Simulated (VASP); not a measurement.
# Ta (Im-3m) in VASP: further runs

Runs on Ta. Level: LDA. Tasks: single point.

All numbers are computed with VASP 6.6.1; they aren't measurements. Logs are shortened: lines on timing, memory, paths and dates and some standing lists are left out, and cuts for length are marked.

### 1 The cell of the first run

It takes space group Im-3m (No. 229, cubic). The conventional cell has a = 3.285 Å, b = 3.285 Å, c = 3.285 Å, α = 90.00°, β = 90.00°, γ = 90.00°. Ta (site symmetry m-3m) has 14 Ta at 2.84 to 3.28 Å within 3.7 Å.

### 2 Single point, LDA (17.72 Å³/atom)

The input, INCAR:

```
SYSTEM = Ta
PREC     = Accurate       ! precision mode
ENCUT    = 500            ! plane-wave cutoff, eV
EDIFF    = 1E-6           ! SCF threshold, eV
ISMEAR   = 0              ! smearing method
SIGMA    = 0.1            ! smearing width, eV
LREAL    = .FALSE.        ! projectors in reciprocal space
LASPH    = .TRUE.         ! aspherical terms in the spheres
NELM     = 120            ! most SCF steps
ALGO     = Normal         ! electronic algorithm
ISIF     = 2              ! what is computed and relaxed
LWAVE    = .FALSE.        ! write WAVECAR
LCHARG   = .FALSE.        ! write CHGCAR
GGA      = CA             ! functional
NBANDS   = 12             ! bands
GGA_COMPAT= .FALSE.
```

The input, KPOINTS:

```
Automatic mesh
0
G
  18 18 18
  0 0 0
```

The input, POSCAR:

```
Ta
1.0
   -1.6424483341      1.6424483341      1.6424483341
    1.6424483341     -1.6424483341      1.6424483341
    1.6424483341      1.6424483341     -1.6424483341
Ta
1
Direct
    0.0000000000      0.0000000000      0.0000000000
```

Potentials or basis: VASP PAW LDA potentials, release 64 (Ta_pv).

Launch:

```console
$ cat potpaw_LDA.64/Ta_pv/POTCAR > POTCAR
$ mpirun -np 1 vasp_std > vasp.out
```

OUTCAR:

```text
SYSTEM = Ta
   PREC = Accurate
   ENCUT = 500
   EDIFF = 1E-6
   ISMEAR = 0
   LREAL = .FALSE.
   LASPH = .TRUE.
   NELM = 120
   ISIF = 2
   GGA = CA

 ion  position               nearest neighbor table
   1  0.000  0.000  0.000-

  LATTYP: Found a body centered cubic cell.
 ALAT       =     3.2848966682

  Lattice vectors:

 A1 = (  -1.6424483341,   1.6424483341,   1.6424483341)
 A2 = (   1.6424483341,  -1.6424483341,   1.6424483341)
 A3 = (   1.6424483341,   1.6424483341,  -1.6424483341)

Analysis of symmetry for initial positions (statically):
=====================================================================
 Subroutine PRICEL returns:
 Original cell was already a primitive cell.

 Routine SETGRP: Setting up the symmetry group for a
 body centered cubic supercell.

 Subroutine GETGRP returns: Found 48 space group operations
 (whereof 48 operations were pure point group operations)
 out of a pool of 48 trial point group operations.

The static configuration has the point symmetry O_h .

Analysis of symmetry for dynamics (positions and initial velocities):
=====================================================================
 Subroutine PRICEL returns:
 Original cell was already a primitive cell.

 Routine SETGRP: Setting up the symmetry group for a
 body centered cubic supercell.

 Subroutine GETGRP returns: Found 48 space group operations
 (whereof 48 operations were pure point group operations)
 out of a pool of 48 trial point group operations.

The dynamic configuration has the point symmetry O_h .

 Subroutine INISYM returns: Found 48 space group operations
 (whereof 48 operations are pure point group operations),
 and found     1 'primitive' translations

----------------------------------------------------------------------------------------

                                     Primitive cell

  volume of cell :      17.7229

  direct lattice vectors                    reciprocal lattice vectors
    -1.642448334  1.642448334  1.642448334     0.000000000  0.304423579  0.304423579
     1.642448334 -1.642448334  1.642448334     0.304423579  0.000000000  0.304423579
     1.642448334  1.642448334 -1.642448334     0.304423579  0.304423579  0.000000000

  length of vectors
     2.844803963  2.844803963  2.844803963     0.430519954  0.430519954  0.430519954

  position of ions in fractional coordinates (direct lattice)
     0.000000000  0.000000000  0.000000000

[... 82 lines left out ...]
   ISYM   =      2    0-nonsym 1-usesym 2-fastsym
   POTIM  = 0.5000    time-step for ionic-motion
   TEBEG  =    0.0;   TEEND  =   0.0 temperature during run
   PSTRESS=    0.0 pullay stress
   NELECT =      11.0000    total number of electrons
   NUPDOWN=      -1.0000    fix difference up-down
   EMIN   =  10.00;   EMAX   =-10.00  energy-range for DOS
   EFERMI =   0.00;   METHOD = LEGACY
   ISMEAR =     0;   SIGMA  =   0.10  broadening in eV -4-tet -1-fermi 0-gaus
   EFERMI_NEDOS =   21; number of points for ismear=-14 and -15
   IALGO  =     38    algorithm
   IMIX   =      4    mixing-type and parameters
     AMIX     =   0.40;   BMIX     =  1.00
     AMIX_MAG =   1.60;   BMIX_MAG =  1.00
  volume/ion in A,a.u.               =      17.72       119.60
  Fermi-wavevector in a.u.,A,eV,Ry     =   1.396456  2.638920 26.532587  1.950090
  Thomas-Fermi vector in A             =   2.519809
   LORBIT       =      0    0 simple, 1 ext, 2 COOP (PROOUT), +10 PAW based schemes
   GGA     = CA    functional components
   LHFCALC =     F    Hartree Fock is set to
   AEXX    =    0.0000 exact exchange contribution
   IVDW    =     0    specifies the selected vdW correction
   LEPSILON=     F    determine dielectric tensor
   LRPA    =     F    only Hartree local field effects (RPA)
 non-spin polarized calculation
 Gauss-broadening in eV      SIGMA  =   0.10
  energy-cutoff  :      500.00
  volume of cell :       17.72
 maximum number of plane-waves:       468
 NGX is ok and might be reduce to    24

 number of electron      11.0000002 magnetization

 Free energy of the ion-electron system (eV)
  ---------------------------------------------------
  ext. energy  EPLUGINS =         0.00000000
  ---------------------------------------------------
  free energy    TOTEN  =       -12.82538712 eV

  energy without entropy =      -12.81954565  energy(sigma->0) =      -12.82246639

 E-fermi :   5.5406     XC(G=0): -12.8779

 val. band max:        5.5395681744   @ k =   0.2222   0.0000   0.0000
 cond. band min:       5.5519780056   @ k =  -0.2222   0.2222   0.0556
 fundamental gap:      0.0124098313
 Fermi energy:         5.5405503822

 k-point     1 :       0.0000    0.0000    0.0000
  band No.  band energies     occupation
      1     -27.3006      2.00000
      2     -27.3006      2.00000
      3     -27.3006      2.00000
      4      -2.3691      2.00000
      5       6.2048      0.00000
      6       6.2048      0.00000
      7       6.2048      0.00000
      8       9.5201      0.00000
      9       9.5201      0.00000
     10      19.2794      0.00000
     11      20.6852      0.00000
     12      20.6852      0.00000
[... 331 lines left out ...]
 k-point    24 :       0.3889    0.1111    0.0000
  band No.  band energies     occupation
      1     -28.4842      2.00000
      2     -27.7421      2.00000
      3     -27.3647      2.00000
      4       1.5008      2.00000
      5       4.0334      2.00000
      6       6.3336      0.00000
      7       9.2835      0.00000
      8      10.6010      0.00000
      9      13.5604      0.00000
     10      17.2411      0.00000
     11      18.7156      0.00000
     12      19.2923      0.00000

 [... further k-points ...]

------------------------ aborting loop because EDIFF is reached ----------------------------------------

  FORCE on cell =-STRESS in cart. coord.  units (eV):
  Direction    XX          YY          ZZ          XY          YZ          ZX
  --------------------------------------------------------------------------------------
  -------------------------------------------------------------------------------------
  Total       -0.5952835     -0.5952835     -0.5952835     -0.0000000     -0.0000000     -0.0000000
  in kB      -53.8144977    -53.8144977    -53.8144977     -0.0000000     -0.0000000     -0.0000000
  external PRESSURE =     -53.8144977 kB  Pullay stress =       0.0000000 kB

 VOLUME and BASIS-vectors are now :
 -----------------------------------------------------------------------------
  energy-cutoff  :      500.00
  volume of cell :       17.72
      direct lattice vectors                 reciprocal lattice vectors
    -1.642448334  1.642448334  1.642448334     0.000000000  0.304423579  0.304423579
     1.642448334 -1.642448334  1.642448334     0.304423579  0.000000000  0.304423579
     1.642448334  1.642448334 -1.642448334     0.304423579  0.304423579  0.000000000

 POSITION                                       TOTAL-FORCE (eV/Angst)
 -----------------------------------------------------------------------------------
      0.00000      0.00000      0.00000        -0.000000     -0.000000      0.000000
 -----------------------------------------------------------------------------------
    total drift:                                0.000000      0.000000      0.000000

  FREE ENERGIE OF THE ION-ELECTRON SYSTEM (eV)
  ---------------------------------------------------
  free  energy   TOTEN  =       -12.8253871235 eV

  energy  without entropy=      -12.8195456524  energy(sigma->0) =      -12.82246639
```

stdout:

```text
POSCAR found type information on POSCAR Ta
 POSCAR found :  1 types and       1 ions
 scaLAPACK will be used
 LDA part: xc-table for (Slater(with rela. corr.)+CA(PZ))
 , standard interpolation
 POSCAR, INCAR and KPOINTS ok, starting setup
 FFT: planning ... GRIDC
 FFT: planning ... GRID_SOFT
 FFT: planning ... GRID
 WAVECAR not read
 entering main loop
```

Run time: 16 s. Hardware: 1 thread of Intel Xeon (Emerald Rapids), shared host; peak memory 0.16 GiB.

What came out:

| Property | Result |
| --- | --- |
| Free energy | -12.8254 eV |
| Pressure | -5.4 GPa |
| Band gap on the k mesh | zero (an odd number of electrons rules out a gap without spin polarisation) |

Caveat: the cell stands under tension; spin-orbit coupling is left out, which moves the levels of the heavy elements.

### 3 Single point, LDA (16.69 Å³/atom)

This run uses another cell than the first one, of 16.69 Å³/atom.

The input, INCAR:

```
SYSTEM = Ta
ALGO = Normal ; EDIFF = 1E-6
ENCUT = 500 ; GGA_COMPAT = .False.
ISIF = 2 ; ISMEAR = 0
LASPH = .True. ; LCHARG = .True.
LELF = .True. ; LREAL = .False.
LVHAR = .True. ; LWAVE = .False.
NBANDS = 12 ; NELM = 120
PREC = Accurate ; SIGMA = 0.1
```

The input, KPOINTS:

```
k-points
0
Gamma
  18 18 18
  0 0 0
```

The input, POSCAR:

```
Ta
1.0
   -1.6099160133      1.6099160133      1.6099160133
    1.6099160133     -1.6099160133      1.6099160133
    1.6099160133      1.6099160133     -1.6099160133
Ta
1
Direct
    0.0000000000      0.0000000000      0.0000000000
```

Potentials or basis: VASP PAW LDA potentials, release 64 (Ta_pv).

Launch:

```console
$ cat potpaw_LDA.64/Ta_pv/POTCAR > POTCAR
$ mpirun -np 1 vasp_std > vasp.out
```

OUTCAR:

```text
SYSTEM = Ta
   EDIFF = 1E-6
   ENCUT = 500
   ISIF = 2
   ISMEAR = 0
   LASPH = .True.
   LREAL = .False.
   NELM = 120
   PREC = Accurate

 ion  position               nearest neighbor table
   1  0.000  0.000  0.000-

  LATTYP: Found a body centered cubic cell.
 ALAT       =     3.2198320266

  Lattice vectors:

 A1 = (  -1.6099160133,   1.6099160133,   1.6099160133)
 A2 = (   1.6099160133,  -1.6099160133,   1.6099160133)
 A3 = (   1.6099160133,   1.6099160133,  -1.6099160133)

Analysis of symmetry for initial positions (statically):
=====================================================================
 Subroutine PRICEL returns:
 Original cell was already a primitive cell.

 Routine SETGRP: Setting up the symmetry group for a
 body centered cubic supercell.

 Subroutine GETGRP returns: Found 48 space group operations
 (whereof 48 operations were pure point group operations)
 out of a pool of 48 trial point group operations.

The static configuration has the point symmetry O_h .

[... 166 lines left out ...]
  band No.  band energies     occupation
      1     -26.5505      2.00000
      2     -26.5505      2.00000
      3     -26.5505      2.00000
      4      -2.0725      2.00000
      5       6.7097      0.00000
      6       6.7097      0.00000
      7       6.7097      0.00000
      8      10.2486      0.00000
      9      10.2486      0.00000
     10      19.9918      0.00000
     11      21.4796      0.00000
     12      21.4796      0.00000
[... 331 lines left out ...]
 k-point    24 :       0.3889    0.1111    0.0000
  band No.  band energies     occupation
      1     -27.9854      2.00000
      2     -27.0822      2.00000
      3     -26.6309      2.00000
      4       1.7784      2.00000
      5       4.3746      2.00000
      6       7.0429      0.00000
      7      10.0344      0.00000
      8      11.4749      0.00000
      9      14.6826      0.00000
     10      18.6502      0.00000
     11      19.6802      0.00000
     12      20.0206      0.00000

 [... further k-points ...]

------------------------ aborting loop because EDIFF is reached ----------------------------------------

  FORCE on cell =-STRESS in cart. coord.  units (eV):
  Direction    XX          YY          ZZ          XY          YZ          ZX
  --------------------------------------------------------------------------------------
  -------------------------------------------------------------------------------------
  Total        0.8553431      0.8553431      0.8553431      0.0000000     -0.0000000     -0.0000000
  in kB       82.1072121     82.1072121     82.1072121      0.0000000     -0.0000000     -0.0000000
  external PRESSURE =      82.1072121 kB  Pullay stress =       0.0000000 kB

 VOLUME and BASIS-vectors are now :
 -----------------------------------------------------------------------------
  energy-cutoff  :      500.00
  volume of cell :       16.69
      direct lattice vectors                 reciprocal lattice vectors
    -1.609916013  1.609916013  1.609916013     0.000000000  0.310575208  0.310575208
     1.609916013 -1.609916013  1.609916013     0.310575208  0.000000000  0.310575208
     1.609916013  1.609916013 -1.609916013     0.310575208  0.310575208  0.000000000

 POSITION                                       TOTAL-FORCE (eV/Angst)
 -----------------------------------------------------------------------------------
      0.00000      0.00000      0.00000        -0.000000      0.000000     -0.000000
 -----------------------------------------------------------------------------------
    total drift:                                0.000000     -0.000000     -0.000000

  FREE ENERGIE OF THE ION-ELECTRON SYSTEM (eV)
  ---------------------------------------------------
  free  energy   TOTEN  =       -12.8180657704 eV

  energy  without entropy=      -12.8117911114  energy(sigma->0) =      -12.81492844
```

stdout:

```text
POSCAR found type information on POSCAR Ta
 POSCAR found :  1 types and       1 ions
 scaLAPACK will be used
 LDA part: xc-table for (Slater(with rela. corr.)+CA(PZ))
 , standard interpolation
 POSCAR, INCAR and KPOINTS ok, starting setup
 FFT: planning ... GRIDC
 FFT: planning ... GRID_SOFT
 FFT: planning ... GRID
 WAVECAR not read
 entering main loop
```

Wall time 21 s (1 thread of Intel Xeon 8481C, shared host); peak memory 0.14 GiB.

What came out:

```
Free energy            : -12.8181 eV
Pressure               : 8.2 GPa
Band gap on the k mesh : zero (an odd number of electrons rules out a gap without spin polarisation)
```

Caveat: the cell stands under pressure; spin-orbit coupling is left out, which moves the levels of the heavy elements.

[end of part 1 of 2]
